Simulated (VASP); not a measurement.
# Be3Sb (Pm-3n) in VASP: single point with PBE

Aim: the single point of Be3Sb with PBE.

Program: VASP 6.6.1. These are calculated values, not measurements. Logs are shortened: lines on timing, memory, paths and dates and some standing lists are left out, and cuts for length are marked.

## Step 1: The cell of the first run

It takes space group Pm-3n (No. 223, cubic). The conventional cell has a = 4.617 Å, b = 4.617 Å, c = 4.617 Å, α = 90.00°, β = 90.00°, γ = 90.00°. Be (site symmetry -4m2) has 10 Be at 2.31 to 2.83 Å and 4 Sb at 2.58 Å within 3.1 Å. Within 3.4 Å of Sb (site symmetry m-3) lie 12 Be at 2.58 Å.

## Step 2: Single point, PBE

File INCAR:

```
ALGO = Normal
EDIFF = 1E-6
ENCUT = 600
GGA = PE
GGA_COMPAT = False
ISIF = 2
ISMEAR = -1
LASPH = True
LCHARG = True
LELF = True
LREAL = False
LVHAR = True
LWAVE = False
NBANDS = 21
NELM = 120
PREC = Accurate
SIGMA = 0.1
```

File KPOINTS:

```
k-points
0
Gamma
  7 7 7
```

File POSCAR:

```
Be3Sb
1.0
    4.6172500000      0.0000000000      0.0000000000
    0.0000000000      4.6172500000      0.0000000000
    0.0000000000      0.0000000000      4.6172500000
Be Sb
6 2
Direct
    0.2500000000      0.0000000000      0.5000000000
    0.5000000000      0.7500000000      0.0000000000
    0.7500000000      0.0000000000      0.5000000000
    0.5000000000      0.2500000000      0.0000000000
    0.0000000000      0.5000000000      0.7500000000
    0.0000000000      0.5000000000      0.2500000000
    0.0000000000      0.0000000000      0.0000000000
    0.5000000000      0.5000000000      0.5000000000
```

Potentials or basis: VASP PAW PBE potentials, release 64 (Be, Sb).

The run is started by

```
$ cat potpaw_PBE.64/Be/POTCAR potpaw_PBE.64/Sb/POTCAR > POTCAR
$ mpirun -np 1 vasp_std > vasp.out
```

OUTCAR:

```text
EDIFF = 1E-6
   ENCUT = 600
   GGA = PE
   ISIF = 2
   ISMEAR = -1
   LASPH = True
   LREAL = False
   NELM = 120
   PREC = Accurate

 ion  position               nearest neighbor table
   1  0.250  0.000  0.500-   3 2.31   3 2.31   8 2.58   7 2.58   8 2.58   7 2.58
   2  0.500  0.750  0.000-   4 2.31   4 2.31   8 2.58   8 2.58   7 2.58   7 2.58
   3  0.750  0.000  0.500-   1 2.31   1 2.31   8 2.58   7 2.58   8 2.58   7 2.58
   4  0.500  0.250  0.000-   2 2.31   2 2.31   8 2.58   8 2.58   7 2.58   7 2.58
   5  0.000  0.500  0.750-   6 2.31   6 2.31   8 2.58   7 2.58   7 2.58   8 2.58
   6  0.000  0.500  0.250-   5 2.31   5 2.31   8 2.58   7 2.58   7 2.58   8 2.58
   7  0.000  0.000  0.000-   1 2.58   2 2.58   3 2.58   4 2.58   5 2.58   6 2.58   1 2.58   3 2.58
                             5 2.58   6 2.58   2 2.58   4 2.58
   8  0.500  0.500  0.500-   1 2.58   2 2.58   3 2.58   4 2.58   5 2.58   6 2.58   2 2.58   4 2.58
                             1 2.58   3 2.58   5 2.58   6 2.58

  LATTYP: Found a simple cubic cell.
 ALAT       =     4.6172500000

  Lattice vectors:

 A1 = (   4.6172500000,   0.0000000000,   0.0000000000)
 A2 = (   0.0000000000,   4.6172500000,   0.0000000000)
 A3 = (   0.0000000000,   0.0000000000,   4.6172500000)

Analysis of symmetry for initial positions (statically):
=====================================================================
 Subroutine PRICEL returns:
 Original cell was already a primitive cell.

 Routine SETGRP: Setting up the symmetry group for a
 simple cubic supercell.

 Subroutine GETGRP returns: Found 48 space group operations
 (whereof 24 operations were pure point group operations)
 out of a pool of 48 trial point group operations.

The static configuration has the point symmetry T_h .
 The point group associated with its full space group is O_h .

Analysis of symmetry for dynamics (positions and initial velocities):
=====================================================================
 Subroutine PRICEL returns:
 Original cell was already a primitive cell.

 Routine SETGRP: Setting up the symmetry group for a
 simple cubic supercell.

 Subroutine GETGRP returns: Found 48 space group operations
 (whereof 24 operations were pure point group operations)
 out of a pool of 48 trial point group operations.

The dynamic configuration has the point symmetry T_h .
 The point group associated with its full space group is O_h .

 Subroutine INISYM returns: Found 48 space group operations
 (whereof 24 operations are pure point group operations),
 and found     1 'primitive' translations

----------------------------------------------------------------------------------------

                                     Primitive cell

  volume of cell :      98.4351

  direct lattice vectors                    reciprocal lattice vectors
     4.617250000  0.000000000  0.000000000     0.216579133  0.000000000  0.000000000
     0.000000000  4.617250000  0.000000000     0.000000000  0.216579133  0.000000000
     0.000000000  0.000000000  4.617250000     0.000000000  0.000000000  0.216579133

  length of vectors
     4.617250000  4.617250000  4.617250000     0.216579133  0.216579133  0.216579133

  position of ions in fractional coordinates (direct lattice)
     0.250000000  0.000000000  0.500000000
     0.500000000  0.750000000  0.000000000
     0.750000000  0.000000000  0.500000000
     0.500000000  0.250000000  0.000000000
     0.000000000  0.500000000  0.750000000
     0.000000000  0.500000000  0.250000000
     0.000000000  0.000000000  0.000000000
     0.500000000  0.500000000  0.500000000

  ion indices of the primitive-cell ions
   primitive index   ion index
                 1           1
                 2           2
                 3           3
                 4           4
                 5           5
                 6           6
                 7           7
                 8           8

----------------------------------------------------------------------------------------

 KPOINTS: k-points

Automatic generation of k-mesh.
 Grid dimensions read from file:
 generate k-points for:    7    7    7

 Generating k-lattice:

  Cartesian coordinates                     Fractional coordinates (reciprocal lattice)
     0.030939876  0.000000000  0.000000000     0.142857143  0.000000000  0.000000000
     0.000000000  0.030939876  0.000000000     0.000000000  0.142857143  0.000000000
     0.000000000  0.000000000  0.030939876     0.000000000  0.000000000  0.142857143

  Length of vectors
     0.030939876  0.030939876  0.030939876

  Shift w.r.t. Gamma in fractional coordinates (k-lattice)
     0.000000000  0.000000000  0.000000000

 Subroutine IBZKPT returns following result:
 ===========================================

 Found     20 irreducible k-points:

 Following reciprocal coordinates:
            Coordinates               Weight
  0.000000  0.000000  0.000000      1.000000
  0.142857  0.000000  0.000000      6.000000
  0.285714  0.000000  0.000000      6.000000
  0.428571  0.000000  0.000000      6.000000
  0.142857  0.142857  0.000000     12.000000
  0.285714  0.142857  0.000000     24.000000
[... 12 lines left out ...]
  0.428571  0.428571  0.285714     24.000000
  0.428571  0.428571  0.428571      8.000000
   k-points           NKPTS =     20   k-points in BZ     NKDIM =     20   number of bands    NBANDS=     21
   number of dos      NEDOS =    301   number of ions     NIONS =      8
   total plane-waves  NPLWV =  64000
   dimension x,y,z NGX =    40 NGY =   40 NGZ =   40
   dimension x,y,z NGXF=    80 NGYF=   80 NGZF=   80
   ions per type =               6   2
   NGX,Y,Z   is equivalent  to a cutoff of  14.40, 14.40, 14.40 a.u.
   NGXF,Y,Z  is equivalent  to a cutoff of  28.80, 28.80, 28.80 a.u.
 SYSTEM =  unknown system
   PREC   = accura    normal or accurate (medium, high low for compatibility)
   ISTART =      0    job   : 0-new  1-cont  2-samecut
   ICHARG =      2    charge: 1-file 2-atom 10-const
   ISPIN  =      1    spin polarized calculation?
   LNONCOLLINEAR =      F non collinear calculations
   LSORBIT =      F    spin-orbit coupling
   LASPH  =      T    aspherical Exc in radial PAW
   ENCUT  =  600.0 eV  44.10 Ry    6.64 a.u.   9.22  9.22  9.22*2*pi/ulx,y,z
   NELM   =    120;   NELMIN=  2; NELMDL= -5     # of ELM steps
   EDIFF  = 0.1E-05   stopping-criterion for ELM
   LREAL  =      F    real-space projection
   EDIFFG = 0.1E-04   stopping-criterion for IOM
   NSW    =      0    number of steps for IOM
   IBRION =     -1    ionic relax: 0-MD 1-quasi-New 2-CG
   NFREE  =      0    steps in history (QN), initial steepest desc. (CG)
   ISIF   =      2    stress and relaxation
   ISYM   =      2    0-nonsym 1-usesym 2-fastsym
   POTIM  = 0.5000    time-step for ionic-motion
   TEBEG  =    0.0;   TEEND  =   0.0 temperature during run
   PSTRESS=    0.0 pullay stress
   NELECT =      22.0000    total number of electrons
   NUPDOWN=      -1.0000    fix difference up-down
   EMIN   =  10.00;   EMAX   =-10.00  energy-range for DOS
   EFERMI =   0.00;   METHOD = LEGACY
   ISMEAR =    -1;   SIGMA  =   0.10  broadening in eV -4-tet -1-fermi 0-gaus
   EFERMI_NEDOS =   21; number of points for ismear=-14 and -15
   IALGO  =     38    algorithm
   IMIX   =      4    mixing-type and parameters
     AMIX     =   0.40;   BMIX     =  1.00
     AMIX_MAG =   1.60;   BMIX_MAG =  1.00
  volume/ion in A,a.u.               =      12.30        83.03
  Fermi-wavevector in a.u.,A,eV,Ry     =   0.993495  1.877433 13.429389  0.987032
  Thomas-Fermi vector in A             =   2.125381
   LORBIT       =      0    0 simple, 1 ext, 2 COOP (PROOUT), +10 PAW based schemes
   GGA     = PE    functional components
   LHFCALC =     F    Hartree Fock is set to
   AEXX    =    0.0000 exact exchange contribution
   IVDW    =     0    specifies the selected vdW correction
   LEPSILON=     F    determine dielectric tensor
   LRPA    =     F    only Hartree local field effects (RPA)
 non-spin polarized calculation
  energy-cutoff  :      600.00
  volume of cell :       98.44
 maximum number of plane-waves:      3307
 NGX is ok and might be reduce to    40

 number of electron      21.9999999 magnetization

 Free energy of the ion-electron system (eV)
  ---------------------------------------------------
  ext. energy  EPLUGINS =         0.00000000
  ---------------------------------------------------
  free energy    TOTEN  =       -24.68329492 eV

  energy without entropy =      -24.58272364  energy(sigma->0) =      -24.63300928

 E-fermi :   9.0062     XC(G=0): -10.6035

 val. band max:        8.9783262070   @ k =   0.2857   0.1429   0.0000
 cond. band min:       9.0738200776   @ k =   0.1429   0.1429   0.0000
 fundamental gap:      0.0954938705
 Fermi energy:         9.0061534863

 k-point     1 :       0.0000    0.0000    0.0000
  band No.  band energies     occupation
      1      -4.6913      2.00000
      2      -1.1728      2.00000
      3       2.2698      2.00000
      4       2.2698      2.00000
      5       2.2698      2.00000
      6       4.4487      2.00000
[... 13 lines left out ...]
     20      13.0383      0.00000
     21      14.5208      0.00000

 k-point     2 :       0.1429    0.0000    0.0000
  band No.  band energies     occupation
      1      -4.5743      2.00000
      2      -1.4357      2.00000
      3       2.0761      2.00000
      4       2.3975      2.00000
      5       2.3975      2.00000
      6       4.4787      2.00000
[... 13 lines left out ...]
     20      12.8757      0.00000
     21      13.8767      0.00000

 k-point     3 :       0.2857    0.0000    0.0000
  band No.  band energies     occupation
      1      -4.2275      2.00000
      2      -2.1150      2.00000
      3       2.0959      2.00000
      4       2.7722      2.00000
      5       2.7722      2.00000
      6       4.2126      2.00000
[... 13 lines left out ...]
     20      12.8572      0.00000
     21      13.8844      0.00000

 k-point     4 :       0.4286    0.0000    0.0000
  band No.  band energies     occupation
      1      -3.6664      2.00000
      2      -2.9300      2.00000
      3       2.5492      2.00000
      4       3.3291      2.00000
      5       3.3336      2.00000
      6       3.3336      2.00000
[... 13 lines left out ...]
     20      12.7373      0.00000
     21      14.7645      0.00000

 k-point     5 :       0.1429    0.1429    0.0000
  band No.  band energies     occupation
      1      -4.4587      2.00000
      2      -1.6014      2.00000
      3       1.5813      2.00000
      4       2.5237      2.00000
      5       2.7780      2.00000
      6       4.7873      2.00000
[... 13 lines left out ...]
     20      13.1138      0.00000
     21      13.3872      0.00000
[... 286 lines left out ...]
     20      13.8826      0.00000
     21      15.3982      0.00000

 k-point    18 :       0.4286    0.2857    0.2857
  band No.  band energies     occupation
      1      -2.9481      2.00000
      2      -2.5040      2.00000
      3       0.9738      2.00000
      4       1.3790      2.00000
      5       1.8252      2.00000
      6       2.6481      2.00000
[... 13 lines left out ...]
     20      13.9116      0.00000
     21      15.1312      0.00000

 k-point    19 :       0.4286    0.4286    0.2857
  band No.  band energies     occupation
      1      -2.6304      2.00000
      2      -2.4440      2.00000
      3       0.7634      2.00000
      4       0.9294      2.00000
      5       2.0433      2.00000
      6       2.5875      2.00000
[... 13 lines left out ...]
     20      14.1064      0.00000
     21      14.2935      0.00000

 k-point    20 :       0.4286    0.4286    0.4286
  band No.  band energies     occupation
      1      -2.3955      2.00000
      2      -2.3191      2.00000
      3       1.1812      2.00000
      4       1.3696      2.00000
      5       1.3696      2.00000
      6       2.2012      2.00000
[... 13 lines left out ...]
     20      13.9226      0.00000
     21      14.2822      0.00000

------------------------ aborting loop because EDIFF is reached ----------------------------------------

  FORCE on cell =-STRESS in cart. coord.  units (eV):
  Direction    XX          YY          ZZ          XY          YZ          ZX
  --------------------------------------------------------------------------------------
  -------------------------------------------------------------------------------------
  Total        5.4435117      5.4435117      5.4435117     -0.0000000      0.0000000      0.0000000
  in kB       88.6011936     88.6011936     88.6011936     -0.0000000      0.0000000      0.0000000
  external PRESSURE =      88.6011936 kB  Pullay stress =       0.0000000 kB

 VOLUME and BASIS-vectors are now :
 -----------------------------------------------------------------------------
  energy-cutoff  :      600.00
  volume of cell :       98.44
      direct lattice vectors                 reciprocal lattice vectors
     4.617250000  0.000000000  0.000000000     0.216579133  0.000000000  0.000000000
     0.000000000  4.617250000  0.000000000     0.000000000  0.216579133  0.000000000
     0.000000000  0.000000000  4.617250000     0.000000000  0.000000000  0.216579133

 POSITION                                       TOTAL-FORCE (eV/Angst)
 -----------------------------------------------------------------------------------
      1.15431      0.00000      2.30863        -0.000000     -0.000000     -0.000000
      2.30863      3.46294      0.00000        -0.000000     -0.000000     -0.000000
      3.46294      0.00000      2.30863         0.000000      0.000000      0.000000
      2.30863      1.15431      0.00000         0.000000      0.000000      0.000000
      0.00000      2.30863      3.46294        -0.000000     -0.000000     -0.000000
      0.00000      2.30863      1.15431        -0.000000     -0.000000      0.000000
      0.00000      0.00000      0.00000        -0.000000     -0.000000     -0.000000
      2.30863      2.30863      2.30863        -0.000000     -0.000000     -0.000000
 -----------------------------------------------------------------------------------
    total drift:                                0.000000      0.000000     -0.000000

  FREE ENERGIE OF THE ION-ELECTRON SYSTEM (eV)
  ---------------------------------------------------
  free  energy   TOTEN  =       -24.6832949150 eV

  energy  without entropy=      -24.5827236450  energy(sigma->0) =      -24.63300928
```

Wall time 51 s (1 thread of Intel Xeon (Emerald Rapids), shared host); peak memory 0.25 GiB.

Results:

```yaml
Free_energy: -24.6833 eV
Pressure: 8.9 GPa
Band_gap_on_the_k_mesh: zero (bands 11 and 12 overlap by 3.41 eV)
```

Caveat: the cell stands under pressure; spin-orbit coupling is left out, which moves the levels of the heavy elements.

The gap in the log of VASP goes by the Fermi energy; the results here count the filled bands.